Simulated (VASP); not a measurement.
# MnGeF3 (R-3) in VASP: a series of runs

Aim: see how the results for MnGeF3 move with the level of theory and the settings. Levels: PBE, PBEsol. Tasks: single point.

All numbers are computed with VASP 6.6.1; they aren't measurements. Logs are shortened: lines on timing, memory, paths and dates and some standing lists are left out, and cuts for length are marked.

**1. The cell of the first run**

Symmetry: R-3, No. 148, trigonal system. The conventional cell has a = 5.361 Å, b = 5.361 Å, c = 15.312 Å, α = 90.00°, β = 90.00°, γ = 120.00°. Mn (site symmetry 3) has 6 F at 2.23 to 2.49 Å within 3.0 Å. Within 2.7 Å of Ge (site symmetry 3) lie 6 F at 2.00 to 2.07 Å. Within 2.7 Å of F (site symmetry 1) lie 2 Ge at 2.00 to 2.07 Å and 2 Mn at 2.23 to 2.49 Å and 1 F at 2.63 Å.

**2. Single point, PBE**

The input, INCAR:

```
PREC     = Accurate       # precision mode
ENCUT    = 520            # plane-wave cutoff, eV
EDIFF    = 1E-6           # SCF threshold, eV
ISMEAR   = -1             # smearing method
SIGMA    = 0.1            # smearing width, eV
LREAL    = F              # projectors in reciprocal space
LASPH    = T              # aspherical terms in the spheres
NELM     = 60             # most SCF steps
ALGO     = Normal         # electronic algorithm
ISIF     = 2              # what is computed and relaxed
LWAVE    = F              # write WAVECAR
LCHARG   = F              # write CHGCAR
GGA      = PE             # functional
NBANDS   = 59             # bands
```

The input, KPOINTS:

```
Automatic mesh
0
Gamma
  4 4 4
```

The input, POSCAR:

```
MnGeF3
1.0
    5.3607990000      0.0000000000      0.0000000000
   -2.6803990000      4.6425940000      0.0000000000
   -2.6803990000      1.5475310000      5.1041010000
Mn Ge F
2 2 6
Direct
    0.3638800000      0.6361200000      0.0916400000
    0.6361200000      0.3638800000      0.9083600000
    0.1568700000      0.8431300000      0.4706100000
    0.8431300000      0.1568700000      0.5293900000
    0.5599000000      0.7960000000      0.7221000000
    0.2040000000      0.0418000000      0.7221000000
    0.9582000000      0.4401000000      0.7221000000
    0.4401000000      0.2040000000      0.2779000000
    0.7960000000      0.9582000000      0.2779000000
    0.0418000000      0.5599000000      0.2779000000
```

Potentials or basis: VASP PAW PBE potentials, release 64 (Mn_pv, Ge_d, F).

Command:

```bash
$ cat potpaw_PBE.64/Mn_pv/POTCAR potpaw_PBE.64/Ge_d/POTCAR potpaw_PBE.64/F/POTCAR > POTCAR
$ mpirun -np 1 vasp_std > vasp.out
```

OUTCAR:

```text
PREC = Accurate
   ENCUT = 520
   EDIFF = 1E-6
   ISMEAR = -1
   LREAL = F
   LASPH = T
   NELM = 60
   ISIF = 2
   GGA = PE

 ion  position               nearest neighbor table
   1  0.364  0.636  0.092-  10 2.23   8 2.23   9 2.23   5 2.49   6 2.49   7 2.49
   2  0.636  0.364  0.908-   7 2.23   5 2.23   6 2.23   8 2.49   9 2.49  10 2.49
   3  0.157  0.843  0.471-   9 2.00   8 2.00  10 2.00   5 2.07   6 2.07   7 2.07
   4  0.843  0.157  0.529-   6 2.00   5 2.00   7 2.00   8 2.07   9 2.07  10 2.07
   5  0.560  0.796  0.722-   4 2.00   3 2.07   2 2.23   1 2.49
   6  0.204  0.042  0.722-   4 2.00   3 2.07   2 2.23   1 2.49
   7  0.958  0.440  0.722-   4 2.00   3 2.07   2 2.23   1 2.49
   8  0.440  0.204  0.278-   3 2.00   4 2.07   1 2.23   2 2.49
   9  0.796  0.958  0.278-   3 2.00   4 2.07   1 2.23   2 2.49
  10  0.042  0.560  0.278-   3 2.00   4 2.07   1 2.23   2 2.49

  LATTYP: Found a trigonal (rhomboedric) cell.
 ALAT       =     5.9691927421
 COS(alpha) =     0.5967272963

  Lattice vectors:

 A1 = (  -0.0000000000,  -3.0950630000,   5.1041010000)
 A2 = (   2.6804000000,   1.5475310000,   5.1041010000)
 A3 = (  -2.6803990000,   1.5475310000,   5.1041010000)

Analysis of symmetry for initial positions (statically):
=====================================================================
 Subroutine PRICEL returns:
 Original cell was already a primitive cell.

 Routine SETGRP: Setting up the symmetry group for a
 trigonal (rhombohedral) supercell.

 Subroutine GETGRP returns: Found  6 space group operations
 (whereof  6 operations were pure point group operations)
 out of a pool of 12 trial point group operations.

The static configuration has the point symmetry S_6 .

Analysis of symmetry for dynamics (positions and initial velocities):
=====================================================================
 Subroutine PRICEL returns:
 Original cell was already a primitive cell.

 Routine SETGRP: Setting up the symmetry group for a
 trigonal (rhombohedral) supercell.

 Subroutine GETGRP returns: Found  6 space group operations
 (whereof  6 operations were pure point group operations)
 out of a pool of 12 trial point group operations.

The dynamic configuration has the point symmetry S_6 .

 Subroutine INISYM returns: Found  6 space group operations
 (whereof  6 operations are pure point group operations),
 and found     1 'primitive' translations

----------------------------------------------------------------------------------------

                                     Primitive cell

  volume of cell :     127.0309

  direct lattice vectors                    reciprocal lattice vectors
     5.360799000  0.000000000  0.000000000     0.186539357  0.107698392  0.065306957
    -2.680399000  4.642594000  0.000000000     0.000000000  0.215396823 -0.065306949
    -2.680399000  1.547531000  5.104101000     0.000000000  0.000000000  0.195920888

  length of vectors
     5.360799000  5.360803843  5.969190734     0.225079706  0.225079517  0.195920888

  position of ions in fractional coordinates (direct lattice)
     0.363880000  0.636120000  0.091640000
     0.636120000  0.363880000  0.908360000
     0.156870000  0.843130000  0.470610000
     0.843130000  0.156870000  0.529390000
     0.559900000  0.796000000  0.722100000
     0.204000000  0.041800000  0.722100000
     0.958200000  0.440100000  0.722100000
     0.440100000  0.204000000  0.277900000
     0.796000000  0.958200000  0.277900000
     0.041800000  0.559900000  0.277900000

  ion indices of the primitive-cell ions
   primitive index   ion index
                 1           1
                 2           2
                 3           3
                 4           4
                 5           5
                 6           6
                 7           7
                 8           8
                 9           9
                10          10

----------------------------------------------------------------------------------------

 KPOINTS: Automatic mesh

Automatic generation of k-mesh.
 Grid dimensions read from file:
 generate k-points for:    4    4    4

 Generating k-lattice:

  Cartesian coordinates                     Fractional coordinates (reciprocal lattice)
     0.046634839  0.026924598  0.016326739     0.250000000  0.000000000 -0.000000000
     0.000000000  0.053849206 -0.016326737     0.000000000  0.250000000  0.000000000
     0.000000000  0.000000000  0.048980222     0.000000000  0.000000000  0.250000000

  Length of vectors
     0.056269927  0.056269879  0.048980222

  Shift w.r.t. Gamma in fractional coordinates (k-lattice)
     0.000000000  0.000000000  0.000000000

 Subroutine IBZKPT returns following result:
 ===========================================

 Found     14 irreducible k-points:

 Following reciprocal coordinates:
            Coordinates               Weight
  0.000000  0.000000  0.000000      1.000000
  0.250000  0.000000  0.000000      6.000000
  0.500000  0.000000  0.000000      3.000000
  0.250000  0.250000  0.000000      6.000000
  0.500000  0.250000  0.000000      6.000000
  0.500000  0.250000  0.500000      6.000000
 -0.250000  0.250000 -0.000000      6.000000
  0.500000  0.500000  0.000000      3.000000
  0.000000  0.000000  0.250000      2.000000
  0.250000  0.000000  0.250000      6.000000
  0.500000  0.000000  0.250000      6.000000
  0.250000  0.500000  0.250000      6.000000
  0.250000 -0.250000  0.250000      6.000000
  0.000000  0.000000  0.500000      1.000000
   k-points           NKPTS =     14   k-points in BZ     NKDIM =     14   number of bands    NBANDS=     59
   number of dos      NEDOS =    301   number of ions     NIONS =     10
   total plane-waves  NPLWV =  76800
   dimension x,y,z NGX =    40 NGY =   40 NGZ =   48
   dimension x,y,z NGXF=    80 NGYF=   80 NGZF=   96
   ions per type =               2   2   6
   NGX,Y,Z   is equivalent  to a cutoff of  12.40, 12.40, 13.37 a.u.
   NGXF,Y,Z  is equivalent  to a cutoff of  24.81, 24.81, 26.74 a.u.
 SYSTEM =  unknown system
   PREC   = accura    normal or accurate (medium, high low for compatibility)
   ISTART =      0    job   : 0-new  1-cont  2-samecut
   ICHARG =      2    charge: 1-file 2-atom 10-const
   ISPIN  =      1    spin polarized calculation?
   LNONCOLLINEAR =      F non collinear calculations
   LSORBIT =      F    spin-orbit coupling
   LASPH  =      T    aspherical Exc in radial PAW
   ENCUT  =  520.0 eV  38.22 Ry    6.18 a.u.   9.97  9.97 11.10*2*pi/ulx,y,z
   NELM   =     60;   NELMIN=  2; NELMDL= -5     # of ELM steps
   EDIFF  = 0.1E-05   stopping-criterion for ELM
   LREAL  =      F    real-space projection
   EDIFFG = 0.1E-04   stopping-criterion for IOM
   NSW    =      0    number of steps for IOM
   IBRION =     -1    ionic relax: 0-MD 1-quasi-New 2-CG
   NFREE  =      0    steps in history (QN), initial steepest desc. (CG)
   ISIF   =      2    stress and relaxation
   ISYM   =      2    0-nonsym 1-usesym 2-fastsym
   POTIM  = 0.5000    time-step for ionic-motion
   TEBEG  =    0.0;   TEEND  =   0.0 temperature during run
   PSTRESS=    0.0 pullay stress
   NELECT =      96.0000    total number of electrons
   NUPDOWN=      -1.0000    fix difference up-down
   EMIN   =  10.00;   EMAX   =-10.00  energy-range for DOS
   EFERMI =   0.00;   METHOD = LEGACY
   ISMEAR =    -1;   SIGMA  =   0.10  broadening in eV -4-tet -1-fermi 0-gaus
   EFERMI_NEDOS =   21; number of points for ismear=-14 and -15
   IALGO  =     38    algorithm
   IMIX   =      4    mixing-type and parameters
     AMIX     =   0.40;   BMIX     =  1.00
     AMIX_MAG =   1.60;   BMIX_MAG =  1.00
  volume/ion in A,a.u.               =      12.70        85.72
  Fermi-wavevector in a.u.,A,eV,Ry     =   1.491175  2.817913 30.253972  2.223604
  Thomas-Fermi vector in A             =   2.603864
   LORBIT       =      0    0 simple, 1 ext, 2 COOP (PROOUT), +10 PAW based schemes
   GGA     = PE    functional components
   LHFCALC =     F    Hartree Fock is set to
   AEXX    =    0.0000 exact exchange contribution
   IVDW    =     0    specifies the selected vdW correction
   LEPSILON=     F    determine dielectric tensor
   LRPA    =     F    only Hartree local field effects (RPA)
 non-spin polarized calculation
  energy-cutoff  :      520.00
  volume of cell :      127.03
 maximum number of plane-waves:      3462
   NGX = 19   NGY = 19   NGZ = 23

 number of electron      96.0000032 magnetization

 Free energy of the ion-electron system (eV)
  ---------------------------------------------------
  ext. energy  EPLUGINS =         0.00000000
  ---------------------------------------------------
  free energy    TOTEN  =       -43.45670786 eV

  energy without entropy =      -42.89836691  energy(sigma->0) =      -43.17753739

 E-fermi :   6.0329     XC(G=0): -10.5365

 val. band max:        6.0174469235   @ k =   0.5000   0.0000   0.0000
 cond. band min:       6.0412559310   @ k =   0.5000   0.5000   0.0000
 fundamental gap:      0.0238090074
 Fermi energy:         6.0329327867

 k-point     1 :       0.0000    0.0000    0.0000
  band No.  band energies     occupation
      1     -41.5538      2.00000
      2     -41.5538      2.00000
      3     -41.5379      2.00000
      4     -41.5379      2.00000
      5     -41.4944      2.00000
      6     -41.4939      2.00000
[... 51 lines left out ...]
     58      10.5396      0.00000
     59      11.1932      0.00000

 k-point     2 :       0.2500    0.0000    0.0000
  band No.  band energies     occupation
      1     -41.5544      2.00000
      2     -41.5523      2.00000
      3     -41.5398      2.00000
      4     -41.5373      2.00000
      5     -41.4941      2.00000
      6     -41.4938      2.00000
[... 733 lines left out ...]
     58      10.9424      0.00000
     59      11.2906      0.00000

 k-point    14 :       0.0000    0.0000    0.5000
  band No.  band energies     occupation
      1     -41.5539      2.00000
      2     -41.5539      2.00000
      3     -41.5379      2.00000
      4     -41.5378      2.00000
      5     -41.4948      2.00000
      6     -41.4935      2.00000
[... 51 lines left out ...]
     58      10.5452      0.00000
     59      10.5452      0.00000

------------------------ aborting loop because EDIFF is reached ----------------------------------------

  FORCE on cell =-STRESS in cart. coord.  units (eV):
  Direction    XX          YY          ZZ          XY          YZ          ZX
  --------------------------------------------------------------------------------------
  -------------------------------------------------------------------------------------
  Total       17.6788055     17.6788503     16.2337237      0.0000482     -0.0000011      0.0000011
  in kB      222.9738902    222.9744551    204.7477989      0.0006083     -0.0000134      0.0000134
  external PRESSURE =     216.8987147 kB  Pullay stress =       0.0000000 kB

 VOLUME and BASIS-vectors are now :
 -----------------------------------------------------------------------------
  energy-cutoff  :      520.00
  volume of cell :      127.03
      direct lattice vectors                 reciprocal lattice vectors
     5.360799000  0.000000000  0.000000000     0.186539357  0.107698392  0.065306957
    -2.680399000  4.642594000  0.000000000     0.000000000  0.215396823 -0.065306949
    -2.680399000  1.547531000  5.104101000     0.000000000  0.000000000  0.195920888

 POSITION                                       TOTAL-FORCE (eV/Angst)
 -----------------------------------------------------------------------------------
      0.00000      3.09506      0.46774        -0.000000      0.000000     -0.595173
      0.00000      3.09506      4.63636         0.000000     -0.000000      0.595173
     -2.68040      4.64259      2.40204        -0.000000      0.000000     -0.185559
      2.68040      1.54753      2.70206         0.000000     -0.000000      0.185559
     -1.06760      4.81298      3.68567         0.444123     -1.667011      2.500200
     -0.95395      1.31153      3.68567         1.221611      1.218128      2.500200
      2.02156      3.16068      3.68567        -1.665733      0.448883      2.500200
      1.06760      1.37715      1.41843        -0.444123      1.667011     -2.500200
      0.95395      4.87859      1.41843        -1.221611     -1.218128     -2.500200
     -2.02156      3.02945      1.41843         1.665733     -0.448883     -2.500200
 -----------------------------------------------------------------------------------
    total drift:                                0.000000     -0.000000     -0.000000

  FREE ENERGIE OF THE ION-ELECTRON SYSTEM (eV)
  ---------------------------------------------------
  free  energy   TOTEN  =       -43.4567078593 eV

  energy  without entropy=      -42.8983669113  energy(sigma->0) =      -43.17753739
```

Wall time 2.8 min (1 thread of Intel Xeon Platinum 8259CL at 2.50GHz (Skylake/Cascade Lake), shared host); peak memory 0.3 GiB.

What came out:

```
Free energy            : -43.4567 eV
Pressure               : 21.7 GPa
Largest force          : 3.038 eV/Å
Band gap on the k mesh : zero (bands 48 and 49 overlap by 0.05 eV)
```

Forces in eV/Å, atoms in the order of the input:
```
Mn   0.000  0.000 -0.595
Mn   0.000  0.000  0.595
Ge   0.000  0.000 -0.186
Ge   0.000  0.000  0.186
F    0.444 -1.667  2.500
F    1.222  1.218  2.500
F   -1.666  0.449  2.500
F   -0.444  1.667 -2.500
F   -1.222 -1.218 -2.500
F    1.666 -0.449 -2.500
```

Levels at points of the mesh, in eV from the Fermi level:
| k point | band 45 | band 46 | band 47 | band 48 | band 49 | band 50 | band 51 | band 52 |
| --- | --- | --- | --- | --- | --- | --- | --- | --- |
| (0.00, 0.00, 0.00) | -0.53 | -0.32 | -0.32 | -0.13 | 0.20 | 0.20 | 0.36 | 0.36 |
| (0.50, 0.00, 0.00) | -0.56 | -0.29 | -0.18 | -0.02 | 0.01 | 0.08 | 0.24 | 0.30 |
| (0.50, 0.50, 0.00) | -0.42 | -0.31 | -0.12 | 0.01 | 0.13 | 0.17 | 0.34 | 0.44 |
| (0.00, 0.00, 0.50) | -0.38 | -0.36 | -0.36 | -0.20 | -0.05 | 0.17 | 0.17 | 0.27 |

Caveat: the cell stands under pressure; the run has no spin polarisation; semilocal functionals often make such compounds metallic where correlation or magnetic order opens a gap, which also shifts bond lengths; forces of over 1 eV/Å act on the atoms, so gaps and moduli don't describe the material at rest. Spin polarisation is off, so any magnetic state and its effect on volume and gap are missing.

**3. Single point, PBEsol**

The input, INCAR:

```
ALGO = Normal
EDIFF = 1E-6
ENCUT = 520
GGA = PS
ISIF = 2
ISMEAR = -1
LASPH = T
LCHARG = F
LREAL = F
LWAVE = F
NBANDS = 59
NELM = 80
PREC = Accurate
SIGMA = 0.001
```

The input, KPOINTS:

```
k-points
0
Gamma
  4 4 4
```

POSCAR is that of step 2.

Potentials or basis: VASP PAW PBE potentials, release 64 (Mn_pv, Ge_d, F).

Command:

```bash
$ cat potpaw_PBE.64/Mn_pv/POTCAR potpaw_PBE.64/Ge_d/POTCAR potpaw_PBE.64/F/POTCAR > POTCAR
$ mpirun -np 1 vasp_std > vasp.out
```

Run time: 3.4 min. Hardware: 1 thread of Intel Xeon Platinum 8259CL at 2.50GHz (Skylake/Cascade Lake), shared host; peak memory 0.3 GiB.

It converged, with:

```yaml
Free_energy: -46.1529 eV
Pressure: 15.5 GPa
Largest_force: 2.867 eV/Å
Band_gap_on_the_k_mesh: zero (bands 48 and 49 overlap by 0.02 eV)
```

Forces in eV/Å, atoms in the order of the input:
```
Mn   0.000  0.000 -0.547
Mn   0.000  0.000  0.547
Ge   0.000  0.000 -0.129
Ge   0.000  0.000  0.129
F    0.449 -1.609  2.331
F    1.169  1.193  2.331
F   -1.618  0.416  2.331
F   -0.449  1.609 -2.331
F   -1.169 -1.193 -2.331
F    1.618 -0.416 -2.331
```

Stress tensor (GPa, compression positive):
```
15.63  0.00  0.00
 0.00 15.63  0.00
 0.00  0.00 15.32
```

Levels at points of the mesh, in eV from the Fermi level:
| k point | band 44 | band 45 | band 46 | band 47 | band 48 | band 49 | band 50 | band 51 | band 52 | band 53 |
| --- | --- | --- | --- | --- | --- | --- | --- | --- | --- | --- |
| (0.00, 0.00, 0.00) | -0.58 | -0.47 | -0.30 | -0.30 | -0.07 | 0.14 | 0.14 | 0.29 | 0.29 | 1.80 |
| (0.50, 0.00, 0.00) | -0.62 | -0.51 | -0.30 | -0.16 | -0.01 | 0.00 | 0.04 | 0.17 | 0.23 | 1.24 |
| (0.50, 0.50, 0.00) | -0.61 | -0.37 | -0.28 | -0.09 | 0.02 | 0.08 | 0.09 | 0.28 | 0.38 | 1.75 |
| (0.00, 0.00, 0.50) | -0.52 | -0.35 | -0.35 | -0.33 | -0.15 | 0.00 | 0.10 | 0.10 | 0.21 | 0.21 |

Caveat: the cell stands under pressure; the PAW data sets were made with another functional, which shifts forces and pressure a little; the run has no spin polarisation; semilocal functionals often make such compounds metallic where correlation or magnetic order opens a gap, which also shifts bond lengths.

The gap in the log of VASP goes by the Fermi energy; the results here count the filled bands.